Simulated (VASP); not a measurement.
# ZnO2 (P1) in VASP: single point with LDA

Aim: the single point of ZnO2 with LDA.

Program: VASP 6.6.1. These are calculated values, not measurements. Logs are shortened: lines on timing, memory, paths and dates and some standing lists are left out, and cuts for length are marked.

## 1. The cell of the first run

The typed cell holds 12 atoms: a = 4.803 Å, b = 4.803 Å, c = 4.803 Å, α = 90.00°, β = 90.00°, γ = 90.00°.

## 2. Single point, LDA (atom 5 (O) moved by -0.360 Å along [1 0 0] and -0.240 Å along [0 0 1])

File INCAR:

```
SYSTEM = ZnO2
PREC = Accurate
ENCUT = 600
EDIFF = 1E-6
ISMEAR = 0
SIGMA = 0.05
LREAL = .FALSE.
LASPH = .TRUE.
NELM = 120
ALGO = Normal
ISIF = 2
LWAVE = .FALSE.
LCHARG = .TRUE.
LELF = .TRUE.
LVHAR = .TRUE.
NBANDS = 60
GGA_COMPAT = .FALSE.
```

File KPOINTS:

```
regular mesh
0
G
  6 6 6
  0 0 0
```

File POSCAR:

```
ZnO2
1.0
    4.8031443982      0.0000000000      0.0000000000
    0.0000000000      4.8031443982      0.0000000000
    0.0000000000      0.0000000000      4.8031443982
Zn O
4 8
Direct
    0.0000000000      0.5000000000      0.5000000000
    0.5000000000      0.5000000000      0.0000000000
    0.5000000000      0.0000000000      0.5000000000
    0.0000000000      0.0000000000      0.0000000000
    0.3374661638      0.0875829353      0.8624497974
    0.0875829353      0.9124170647      0.4124170647
    0.9124170647      0.4124170647      0.0875829353
    0.5875829353      0.5875829353      0.5875829353
    0.4124170647      0.4124170647      0.4124170647
    0.0875829353      0.5875829353      0.9124170647
    0.9124170647      0.0875829353      0.5875829353
    0.5875829353      0.9124170647      0.0875829353
```

Potentials or basis: VASP PAW LDA potentials, release 64 (Zn, O).

Launch:

```
$ cat potpaw_LDA.64/Zn/POTCAR potpaw_LDA.64/O/POTCAR > POTCAR
$ mpirun -np 1 vasp_std > vasp.out
```

OUTCAR:

```text
SYSTEM = ZnO2
   PREC = Accurate
   ENCUT = 600
   EDIFF = 1E-6
   ISMEAR = 0
   LREAL = .FALSE.
   LASPH = .TRUE.
   NELM = 120
   ISIF = 2

 ion  position               nearest neighbor table
   1  0.000  0.500  0.500-   6 2.07   7 2.07   8 2.07   9 2.07  10 2.07  11 2.07
   2  0.500  0.500  0.000-   7 2.07   8 2.07   9 2.07  10 2.07  12 2.07   5 2.23
   3  0.500  0.000  0.500-   5 1.95   6 2.07   8 2.07   9 2.07  11 2.07  12 2.07
   4  0.000  0.000  0.000-   5 1.80   6 2.07   7 2.07  10 2.07  11 2.07  12 2.07
   5  0.337  0.088  0.862-   4 1.80  12 1.82   3 1.95   2 2.23
   6  0.088  0.912  0.412-  11 1.46   3 2.07   4 2.07   1 2.07
   7  0.912  0.412  0.088-  10 1.46   2 2.07   4 2.07   1 2.07
   8  0.588  0.588  0.588-   9 1.46   2 2.07   3 2.07   1 2.07
   9  0.412  0.412  0.412-   8 1.46   2 2.07   3 2.07   1 2.07
  10  0.088  0.588  0.912-   7 1.46   2 2.07   4 2.07   1 2.07
  11  0.912  0.088  0.588-   6 1.46   3 2.07   4 2.07   1 2.07
  12  0.588  0.912  0.088-   5 1.82   3 2.07   4 2.07   2 2.07

  LATTYP: Found a simple cubic cell.
 ALAT       =     4.8031443982

  Lattice vectors:

 A1 = (   4.8031443982,   0.0000000000,   0.0000000000)
 A2 = (   0.0000000000,   4.8031443982,   0.0000000000)
 A3 = (   0.0000000000,   0.0000000000,   4.8031443982)

Analysis of symmetry for initial positions (statically):
=====================================================================
 Subroutine PRICEL returns:
 Original cell was already a primitive cell.

 Routine SETGRP: Setting up the symmetry group for a
 simple cubic supercell.

 Subroutine GETGRP returns: Found  1 space group operations
 (whereof  1 operations were pure point group operations)
 out of a pool of 48 trial point group operations.

The static configuration has the point symmetry C_1 .

Analysis of symmetry for dynamics (positions and initial velocities):
=====================================================================
 Subroutine PRICEL returns:
 Original cell was already a primitive cell.

 Routine SETGRP: Setting up the symmetry group for a
 simple cubic supercell.

 Subroutine GETGRP returns: Found  1 space group operations
 (whereof  1 operations were pure point group operations)
 out of a pool of 48 trial point group operations.

The dynamic configuration has the point symmetry C_1 .

 Subroutine INISYM returns: Found  1 space group operations
 (whereof  1 operations are pure point group operations),
 and found     1 'primitive' translations

----------------------------------------------------------------------------------------

                                     Primitive cell

  volume of cell :     110.8095

  direct lattice vectors                    reciprocal lattice vectors
     4.803144398  0.000000000  0.000000000     0.208196947  0.000000000  0.000000000
     0.000000000  4.803144398  0.000000000     0.000000000  0.208196947  0.000000000
     0.000000000  0.000000000  4.803144398     0.000000000  0.000000000  0.208196947

  length of vectors
     4.803144398  4.803144398  4.803144398     0.208196947  0.208196947  0.208196947

  position of ions in fractional coordinates (direct lattice)
     0.000000000  0.500000000  0.500000000
     0.500000000  0.500000000  0.000000000
     0.500000000  0.000000000  0.500000000
     0.000000000  0.000000000  0.000000000
     0.337466164  0.087582935  0.862449797
     0.087582935  0.912417065  0.412417065
     0.912417065  0.412417065  0.087582935
     0.587582935  0.587582935  0.587582935
     0.412417065  0.412417065  0.412417065
     0.087582935  0.587582935  0.912417065
     0.912417065  0.087582935  0.587582935
     0.587582935  0.912417065  0.087582935

  ion indices of the primitive-cell ions
   primitive index   ion index
                 1           1
                 2           2
                 3           3
                 4           4
                 5           5
                 6           6
                 7           7
                 8           8
                 9           9
                10          10
                11          11
                12          12

----------------------------------------------------------------------------------------

 KPOINTS: regular mesh

Automatic generation of k-mesh.
 Grid dimensions read from file:
 generate k-points for:    6    6    6

 Generating k-lattice:

  Cartesian coordinates                     Fractional coordinates (reciprocal lattice)
     0.034699491  0.000000000  0.000000000     0.166666667  0.000000000  0.000000000
     0.000000000  0.034699491  0.000000000     0.000000000  0.166666667  0.000000000
     0.000000000  0.000000000  0.034699491     0.000000000  0.000000000  0.166666667

  Length of vectors
     0.034699491  0.034699491  0.034699491

  Shift w.r.t. Gamma in fractional coordinates (k-lattice)
     0.000000000  0.000000000  0.000000000

 Subroutine IBZKPT returns following result:
 ===========================================

 Found    112 irreducible k-points:

 Following reciprocal coordinates:
            Coordinates               Weight
  0.000000  0.000000  0.000000      1.000000
  0.166667  0.000000  0.000000      2.000000
  0.000000  0.166667  0.000000      2.000000
  0.000000  0.000000  0.166667      2.000000
  0.333333  0.000000  0.000000      2.000000
  0.000000  0.333333  0.000000      2.000000
[... 16 lines left out ...]
  0.000000 -0.333333  0.166667      2.000000
 -0.166667  0.000000  0.333333      2.000000
 [... further k-points ...]
   k-points           NKPTS =    112   k-points in BZ     NKDIM =    112   number of bands    NBANDS=     60
   number of dos      NEDOS =    301   number of ions     NIONS =     12
   total plane-waves  NPLWV =  64000
   dimension x,y,z NGX =    40 NGY =   40 NGZ =   40
   dimension x,y,z NGXF=    80 NGYF=   80 NGZF=   80
   ions per type =               4   8
   NGX,Y,Z   is equivalent  to a cutoff of  13.84, 13.84, 13.84 a.u.
   NGXF,Y,Z  is equivalent  to a cutoff of  27.69, 27.69, 27.69 a.u.
 SYSTEM =  ZnO2
   PREC   = accura    normal or accurate (medium, high low for compatibility)
   ISTART =      0    job   : 0-new  1-cont  2-samecut
   ICHARG =      2    charge: 1-file 2-atom 10-const
   ISPIN  =      1    spin polarized calculation?
   LNONCOLLINEAR =      F non collinear calculations
   LSORBIT =      F    spin-orbit coupling
   LASPH  =      T    aspherical Exc in radial PAW
   ENCUT  =  600.0 eV  44.10 Ry    6.64 a.u.   9.59  9.59  9.59*2*pi/ulx,y,z
   NELM   =    120;   NELMIN=  2; NELMDL= -5     # of ELM steps
   EDIFF  = 0.1E-05   stopping-criterion for ELM
   LREAL  =      F    real-space projection
   EDIFFG = 0.1E-04   stopping-criterion for IOM
   NSW    =      0    number of steps for IOM
   IBRION =     -1    ionic relax: 0-MD 1-quasi-New 2-CG
   NFREE  =      0    steps in history (QN), initial steepest desc. (CG)
   ISIF   =      2    stress and relaxation
   ISYM   =      2    0-nonsym 1-usesym 2-fastsym
   POTIM  = 0.5000    time-step for ionic-motion
   TEBEG  =    0.0;   TEEND  =   0.0 temperature during run
   PSTRESS=    0.0 pullay stress
   NELECT =      96.0000    total number of electrons
   NUPDOWN=      -1.0000    fix difference up-down
   EMIN   =  10.00;   EMAX   =-10.00  energy-range for DOS
   EFERMI =   0.00;   METHOD = LEGACY
   ISMEAR =     0;   SIGMA  =   0.05  broadening in eV -4-tet -1-fermi 0-gaus
   EFERMI_NEDOS =   21; number of points for ismear=-14 and -15
   IALGO  =     38    algorithm
   IMIX   =      4    mixing-type and parameters
     AMIX     =   0.40;   BMIX     =  1.00
     AMIX_MAG =   1.60;   BMIX_MAG =  1.00
  volume/ion in A,a.u.               =       9.23        62.31
  Fermi-wavevector in a.u.,A,eV,Ry     =   1.560653  2.949206 33.138851  2.435637
  Thomas-Fermi vector in A             =   2.663833
   LORBIT       =      0    0 simple, 1 ext, 2 COOP (PROOUT), +10 PAW based schemes
   GGA     = CA    functional components
   LHFCALC =     F    Hartree Fock is set to
   AEXX    =    0.0000 exact exchange contribution
   IVDW    =     0    specifies the selected vdW correction
   LEPSILON=     F    determine dielectric tensor
   LRPA    =     F    only Hartree local field effects (RPA)
 non-spin polarized calculation
 Gauss-broadening in eV      SIGMA  =   0.05
  energy-cutoff  :      600.00
  volume of cell :      110.81
 maximum number of plane-waves:      3743
 NGX is ok and might be reduce to    40
   NGX = 19   NGY = 19   NGZ = 19

 number of electron      95.9999951 magnetization

 Free energy of the ion-electron system (eV)
  ---------------------------------------------------
  ext. energy  EPLUGINS =         0.00000000
  ---------------------------------------------------
  free energy    TOTEN  =       -61.66120533 eV

  energy without entropy =      -61.65940190  energy(sigma->0) =      -61.66030361

 E-fermi :   3.3109     XC(G=0): -12.4984

 val. band max:        3.3008526153   @ k =   0.0000   0.0000   0.0000
 cond. band min:       3.3288621040   @ k =   0.0000   0.5000   0.3333
 fundamental gap:      0.0280094887
 Fermi energy:         3.3109490070

 k-point     1 :       0.0000    0.0000    0.0000
  band No.  band energies     occupation
      1     -19.5597      2.00000
      2     -18.8888      2.00000
      3     -18.7961      2.00000
      4     -16.2454      2.00000
      5     -13.6885      2.00000
      6     -12.6439      2.00000
[... 52 lines left out ...]
     59      13.6760      0.00000
     60      14.4175      0.00000

 k-point     2 :       0.1667    0.0000    0.0000
  band No.  band energies     occupation
      1     -19.5110      2.00000
      2     -18.9170      2.00000
      3     -18.7949      2.00000
      4     -16.2451      2.00000
      5     -13.7063      2.00000
      6     -12.6465      2.00000
[... 1383 lines left out ...]
      4     -16.2457      2.00000
      5     -13.7635      2.00000
      6     -12.6846      2.00000
[... 52 lines left out ...]
     59      13.3986      0.00000
     60      13.7841      0.00000

 [... further k-points ...]

------------------------ aborting loop because EDIFF is reached ----------------------------------------

  FORCE on cell =-STRESS in cart. coord.  units (eV):
  Direction    XX          YY          ZZ          XY          YZ          ZX
  --------------------------------------------------------------------------------------
  -------------------------------------------------------------------------------------
  Total        1.9677979      1.2007901      1.1574244      1.3074033      0.3451736     -2.4784358
  in kB       28.4520886     17.3620405     16.7350216     18.9035433      4.9908115    -35.8353229
  external PRESSURE =      20.8497169 kB  Pullay stress =       0.0000000 kB

 VOLUME and BASIS-vectors are now :
 -----------------------------------------------------------------------------
  energy-cutoff  :      600.00
  volume of cell :      110.81
      direct lattice vectors                 reciprocal lattice vectors
     4.803144398  0.000000000  0.000000000     0.208196947  0.000000000  0.000000000
     0.000000000  4.803144398  0.000000000     0.000000000  0.208196947  0.000000000
     0.000000000  0.000000000  4.803144398     0.000000000  0.000000000  0.208196947

 POSITION                                       TOTAL-FORCE (eV/Angst)
 -----------------------------------------------------------------------------------
      0.00000      2.40157      2.40157         0.040113      0.050097      0.010698
      2.40157      2.40157      0.00000        -0.108546     -0.021870     -0.033016
      2.40157      0.00000      2.40157         0.174154     -0.176879     -0.559914
      0.00000      0.00000      0.00000        -2.117696     -0.607186      0.926677
      1.62090      0.42067      4.14247         3.964141      0.250622      1.445893
      0.42067      4.38247      1.98090        -0.485023     -0.174905     -0.416263
      4.38247      1.98090      0.42067        -0.468735     -0.034302      0.147356
      2.82225      2.82225      2.82225         0.062805     -0.059021     -0.007144
      1.98090      1.98090      1.98090        -0.039813      0.057333     -0.312253
      0.42067      2.82225      4.38247        -0.047778     -0.022211     -0.045881
      4.38247      0.42067      2.82225        -0.221143      0.102295     -0.357949
      2.82225      4.38247      0.42067        -0.752480      0.636028     -0.798204
 -----------------------------------------------------------------------------------
    total drift:                               -0.000178     -0.000109      0.000107

  FREE ENERGIE OF THE ION-ELECTRON SYSTEM (eV)
  ---------------------------------------------------
  free  energy   TOTEN  =       -61.6612053255 eV

  energy  without entropy=      -61.6594018971  energy(sigma->0) =      -61.66030361
```

Run time: 26 min. Hardware: 1 thread of Intel Xeon 8259CL, shared host; peak memory 0.67 GiB.

What came out:

| Property | Result |
| --- | --- |
| Free energy | -61.6612 eV |
| Pressure | 2.1 GPa |
| Largest force | 4.227 eV/Å |
| Band gap on the k mesh | zero (filled and empty bands touch) |

Forces in eV/Å, atoms in the order of the input:
```
Zn   0.040  0.050  0.011
Zn  -0.109 -0.022 -0.033
Zn   0.174 -0.177 -0.560
Zn  -2.118 -0.607  0.927
O    3.964  0.251  1.446
O   -0.485 -0.175 -0.416
O   -0.469 -0.034  0.147
O    0.063 -0.059 -0.007
O   -0.040  0.057 -0.312
O   -0.048 -0.022 -0.046
O   -0.221  0.102 -0.358
O   -0.752  0.636 -0.798
```

Caveat: the cell differs from its parent crystal (atom 5 (O) moved by -0.360 Å along [1 0 0] and -0.240 Å along [0 0 1]); semilocal functionals underestimate gaps, and a narrow one can read as zero; forces of over 1 eV/Å act on the atoms, so gaps and moduli don't describe the material at rest.

The gap in the log of VASP goes by the Fermi energy; the results here count the filled bands.